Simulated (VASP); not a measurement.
# SiC (F-43m) in VASP: notebook, part 2 of 2

VASP 6.6.1.

### 4 Elastic constants, PBEsol

This run uses another cell than the first one, of 10.03 Å³/atom, 1.031 times its volume.

INCAR reads:

```
SYSTEM = SiC
PREC = Accurate ; ENCUT = 600
EDIFF = 1E-8 ; ISMEAR = 0
SIGMA = 0.01 ; LREAL = .FALSE.
LASPH = .TRUE. ; NELM = 100
ALGO = Normal ; ISIF = 3
LWAVE = .FALSE. ; LCHARG = .TRUE.
GGA = PS ; IBRION = 6
NFREE = 2 ; POTIM = 0.015
NSW = 1
```

KPOINTS reads:

```
Automatic mesh
0
G
  10 10 10
  0 0 0
```

POSCAR reads:

```
SiC
1.0
    0.0000000000      2.1568757167      2.1568757167
    2.1568757167      0.0000000000      2.1568757167
    2.1568757167      2.1568757167      0.0000000000
Si C
1 1
Direct
    0.0000000000      0.0000000000      0.0000000000
    0.7500000000      0.7500000000      0.7500000000
```

Potentials or basis: VASP PAW PBE potentials, release 64 (Si, C).

The run is started by

```console
$ cat potpaw_PBE.64/Si/POTCAR potpaw_PBE.64/C/POTCAR > POTCAR
$ mpirun -np 1 vasp_std > vasp.out
```

OUTCAR:

```text
SYSTEM = SiC
   PREC = Accurate
   ENCUT = 600
   EDIFF = 1E-8
   ISMEAR = 0
   LREAL = .FALSE.
   LASPH = .TRUE.
   NELM = 100
   ISIF = 3
   GGA = PS
   IBRION = 6
   NFREE = 2
   POTIM = 0.015
   NSW = 1

 ion  position               nearest neighbor table
   1  0.000  0.000  0.000-   2 1.87   2 1.87   2 1.87   2 1.87
   2  0.750  0.750  0.750-   1 1.87   1 1.87   1 1.87   1 1.87

  LATTYP: Found a face centered cubic cell.
 ALAT       =     4.3137514334

  Lattice vectors:

 A1 = (   0.0000000000,   2.1568757167,   2.1568757167)
 A2 = (   2.1568757167,   0.0000000000,   2.1568757167)
 A3 = (   2.1568757167,   2.1568757167,   0.0000000000)

Analysis of symmetry for initial positions (statically):
=====================================================================
 Subroutine PRICEL returns:
 Original cell was already a primitive cell.

 Routine SETGRP: Setting up the symmetry group for a
 face centered cubic supercell.

 Subroutine GETGRP returns: Found 24 space group operations
 (whereof 24 operations were pure point group operations)
 out of a pool of 48 trial point group operations.

The static configuration has the point symmetry T_d .

Analysis of symmetry for dynamics (positions and initial velocities):
=====================================================================
 Subroutine PRICEL returns:
 Original cell was already a primitive cell.

 Routine SETGRP: Setting up the symmetry group for a
 face centered cubic supercell.

 Subroutine GETGRP returns: Found 24 space group operations
 (whereof 24 operations were pure point group operations)
 out of a pool of 48 trial point group operations.

The dynamic configuration has the point symmetry T_d .

 Subroutine INISYM returns: Found 24 space group operations
 (whereof 24 operations are pure point group operations),
 and found     1 'primitive' translations

----------------------------------------------------------------------------------------

                                     Primitive cell

  volume of cell :      20.0681

  direct lattice vectors                    reciprocal lattice vectors
     0.000000000  2.156875717  2.156875717    -0.231816788  0.231816788  0.231816788
     2.156875717  0.000000000  2.156875717     0.231816788 -0.231816788  0.231816788
     2.156875717  2.156875717  0.000000000     0.231816788  0.231816788 -0.231816788

  length of vectors
     3.050282891  3.050282891  3.050282891     0.401518454  0.401518454  0.401518454

  position of ions in fractional coordinates (direct lattice)
[... 237 lines left out ...]

 number of electron       8.0000000 magnetization

------------------------ aborting loop because EDIFF is reached ----------------------------------------
[... 67 lines left out ...]
--------------------------------------- Ionic step       17  -------------------------------------------

 number of electron       8.0000000 magnetization

 Free energy of the ion-electron system (eV)
  ---------------------------------------------------
  ext. energy  EPLUGINS =         0.00000000
  ---------------------------------------------------
  free energy    TOTEN  =       -15.89937736 eV

  energy without entropy =      -15.89937736  energy(sigma->0) =      -15.89937736

 E-fermi :   8.6143     XC(G=0): -11.6371

 val. band max:        8.4741505456   @ k =   0.0000   0.0000   0.0000
 cond. band min:       9.6085120630   @ k =   0.5000   0.5000   0.0000
 fundamental gap:      1.1343615174
 Fermi energy:         8.6143096388

 k-point     1 :       0.0000    0.0000    0.0000
  band No.  band energies     occupation
      1      -7.2637      2.00000
      2       8.3314      2.00000
      3       8.4040      2.00000
      4       8.4742      2.00000
      5      14.9462      0.00000
      6      15.8333      0.00000
      7      15.8604      0.00000
      8      15.8893      0.00000
[... 243 lines left out ...]
 k-point    24 :       0.4000    0.3000    0.0000
  band No.  band energies     occupation
      1      -4.0243      2.00000
      2       2.8019      2.00000
      3       5.1327      2.00000
      4       5.7113      2.00000
      5      11.1867      0.00000
      6      14.0390      0.00000
      7      20.2848      0.00000
      8      20.5360      0.00000

 [... further k-points ...]

------------------------ aborting loop because EDIFF is reached ----------------------------------------

  FORCE on cell =-STRESS in cart. coord.  units (eV):
  Direction    XX          YY          ZZ          XY          YZ          ZX
  --------------------------------------------------------------------------------------
  -------------------------------------------------------------------------------------
  Total        0.9058469      0.9120405      0.9120405      0.0000000     -0.1538766      0.0000000
  in kB       72.3202691     72.8147459     72.8147459      0.0000000    -12.2850757      0.0000000
  external PRESSURE =      72.6499203 kB  Pullay stress =       0.0000000 kB
[... 17 lines left out ...]
  FREE ENERGIE OF THE ION-ELECTRON SYSTEM (eV)
  ---------------------------------------------------
  free  energy   TOTEN  =       -15.8993773614 eV

  energy  without entropy=      -15.8993773614  energy(sigma->0) =      -15.89937736

 INTERNAL STRAIN TENSORS FROM STRAINED CELLS
 ============================================

 INTERNAL STRAIN TENSOR FOR ION    1 for displacements in x,y,z  (eV/Angst):
          X           Y           Z          XY          YZ          ZX
  --------------------------------------------------------------------------------
  x     0.00000     0.00000    -0.00000    -0.00000   -10.26102     0.00000
  y    -0.00000    -0.00000    -0.00000     0.00000     0.00000   -10.26113
  z     0.00000     0.00000    -0.00000   -10.26100    -0.00000    -0.00000

 INTERNAL STRAIN TENSORS FROM DISPLACED ATOMS
 ============================================

 INTERNAL STRAIN TENSOR FOR ION    1 for displacements in x,y,z  (eV/Angst):
          X           Y           Z          XY          YZ          ZX
  --------------------------------------------------------------------------------
  x     0.00000     0.00000     0.00000     0.00000   -10.26961     0.00000
  y     0.00000     0.00000     0.00000     0.00000     0.00000   -10.26961
  z     0.00000     0.00000     0.00000   -10.26961     0.00000     0.00000

 INTERNAL STRAIN TENSOR FOR ION    2 for displacements in x,y,z  (eV/Angst):
          X           Y           Z          XY          YZ          ZX
  --------------------------------------------------------------------------------
  x     0.00000     0.00000     0.00000     0.00000    10.25669     0.00000
  y     0.00000     0.00000     0.00000     0.00000     0.00000    10.25669
  z     0.00000     0.00000     0.00000    10.25669     0.00000     0.00000

 Eigenvectors and eigenvalues of the dynamical matrix
 ----------------------------------------------------

   1 f  =   24.419620 THz   153.432996 2PiTHz  814.550836 cm-1   100.991387 meV
             X         Y         Z           dx          dy          dz
      0.000000  0.000000  0.000000    -0.547335    0.000000   -0.000000
      3.235314  3.235314  3.235314     0.836914   -0.000000   -0.000000
[... 21 lines left out ...]
   6 f/i=    0.000517 THz     0.003246 2PiTHz    0.017235 cm-1     0.002137 meV
             X         Y         Z           dx          dy          dz
      0.000000  0.000000  0.000000     0.019119   -0.387474   -0.741568
      3.235314  3.235314  3.235314     0.012503   -0.253405   -0.484979

--------------------------------------------------------------------------------------------------------

 ELASTIC MODULI CONTR FROM IONIC RELAXATION (kBar)
 Direction    XX          YY          ZZ          XY          YZ          ZX
 --------------------------------------------------------------------------------
 XX          -0.0000      0.0000      0.0000     -0.0000      0.0000     -0.0000
 YY           0.0000     -0.0000      0.0000     -0.0000     -0.0000      0.0000
 ZZ           0.0000      0.0000     -0.0000      0.0000     -0.0000     -0.0000
 XY          -0.0000     -0.0000      0.0000   -409.6658     -0.0000     -0.0000
 YZ           0.0000     -0.0000     -0.0000     -0.0000   -409.6658     -0.0000
 ZX          -0.0000      0.0000     -0.0000     -0.0000     -0.0000   -409.6658
 --------------------------------------------------------------------------------

 TOTAL ELASTIC MODULI (kBar)
 Direction    XX          YY          ZZ          XY          YZ          ZX
 --------------------------------------------------------------------------------
 XX        4091.5990   1569.6814   1569.6814      0.0000      0.0000     -0.0000
 YY        1569.6814   4091.5990   1569.6814     -0.0000      0.0000      0.0000
 ZZ        1569.6814   1569.6814   4091.5990      0.0000     -0.0000      0.0000
 XY           0.0000     -0.0000      0.0000   2559.2418     -0.0000     -0.0000
 YZ           0.0000      0.0000     -0.0000     -0.0000   2559.2418     -0.0000
 ZX          -0.0000      0.0000      0.0000     -0.0000     -0.0000   2559.2418
 --------------------------------------------------------------------------------
```

stdout:

```text
POSCAR found type information on POSCAR SiC
 POSCAR found :  2 types and       2 ions
 scaLAPACK will be used
 -----------------------------------------------------------------------------
|                                                                             |
|                                                                             |
|     You enforced a specific xc type in the INCAR file but a different       |
|     I HOPE YOU KNOW WHAT YOU ARE DOING!                                     |
[... 32 lines left out ...]
 Finite differences progress:
 bond charge predicted
 Finite differences progress:
 bond charge predicted
 Finite differences progress:
 bond charge predicted
 Finite differences progress:
 bond charge predicted
 Finite differences progress:
 bond charge predicted
 Finite differences progress:
 bond charge predicted
 Finite differences progress:
```

Run time: 100 s. Hardware: 1 thread of Intel Xeon 6975P-C (Granite Rapids), shared host; peak memory 0.24 GiB.

Results:

| Item | Value |
| --- | --- |
| Elastic constants C11, C12, C44 | 416, 164, 256 GPa |
| Voigt bulk modulus | 248 GPa |
| Highest phonon frequency at Γ, LO-TO splitting left out | 815 cm⁻¹ |

Phonon frequencies in cm⁻¹ (negative: imaginary):
| q point | frequencies |
| --- | --- |
| (0.000, 0.000, 0.000) | 0 0 0 815 815 815 |

Elastic tensor in Voigt notation (GPa, in the Cartesian axes of the cell as first typed):
```
416 164 164   0   0   0
164 416 164   0   0   0
164 164 416   0   0   0
  0   0   0 256   0   0
  0   0   0   0 256   0
  0   0   0   0   0 256
```

Clamped-ion elastic tensor (GPa):
```
416 164 164   0   0   0
164 416 164   0   0   0
164 164 416   0   0   0
  0   0   0 297   0   0
  0   0   0   0 297   0
  0   0   0   0   0 297
```

Pressure term: the cell is under a pressure of 7.2 GPa, the mean of the first three numbers on the first "in kB" line of OUTCAR. That line isn't among those quoted here. By the convention of its IBRION = 6 tables, VASP leaves the pressure out of the nine constants of the upper-left block (C11, C12, …, C33). The slopes of stress against strain, which give the moduli and decide stability, include it. So 7.2 GPa was added to those nine, and the others, such as C44, are unchanged. That makes C11 416 GPa in place of 409, and the Voigt bulk modulus 248 GPa in place of 241. The table in the OUTCAR excerpt is as VASP printed it.

Caveat: the cell is under stress, which shifts elastic constants; the PAW data sets were made with another functional, which shifts forces and pressure a little.
